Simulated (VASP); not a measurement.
Write the native input for VASP 6.6.1 that does the following.

| Property | Result |
| --- | --- |
| Task | single point |
| Functional | PBEsol |
| Potentials or basis | VASP PAW PBE potentials, release 64 (C) |
| Cutoff | 520 eV |
| k mesh | 18 × 18 × 1 |
| Occupations | gaussian, width 0.03 eV |
| Spin | no spin polarisation |
| Dipole correction | yes |
| Further INCAR settings | ALGO = Normal; EDIFF = 1e-06; NBANDS = 11; NELMDL = -8 |

The structure of C lies in POSCAR:

```
C
1.0
    2.4588767938      0.0000000000      0.0000000000
   -1.2294383969      2.1294497682      0.0000000000
    0.0000000000      0.0000000000     23.8000000000
C
2
Direct
    0.3333333333      0.6666666667      0.2941176471
    0.6666666667      0.3333333333      0.2941176471
```

These files were run (other wordings do the same):

INCAR

```
SYSTEM = C
ALGO = Normal ; DIPOL = 0.5 0.5 0.294
EDIFF = 1E-6 ; ENCUT = 520
GGA = PS ; GGA_COMPAT = .False.
IDIPOL = 3 ; ISIF = 2
ISMEAR = 0 ; LASPH = .True.
LCHARG = .True. ; LDIPOL = .True.
LELF = .True. ; LREAL = .False.
LVACPOTAV = .True. ; LVHAR = .True.
LWAVE = .False. ; NBANDS = 11
NELM = 120 ; NELMDL = -8
PREC = Accurate ; SIGMA = 0.03
```

KPOINTS

```
k-points
0
Gamma
  18 18 1
  0 0 0
```

Potentials or basis: VASP PAW PBE potentials, release 64 (C).

Launch:

```sh
$ cat potpaw_PBE.64/C/POTCAR > POTCAR
$ mpirun -np 1 vasp_std > vasp.out
```

It gave:

| Item | Value |
| --- | --- |
| Band gap on the k mesh | zero (filled and empty bands touch) |

Wall time 84 s on 1 thread of Intel Xeon 8481C, on a shared host, peak memory 0.23 GiB.
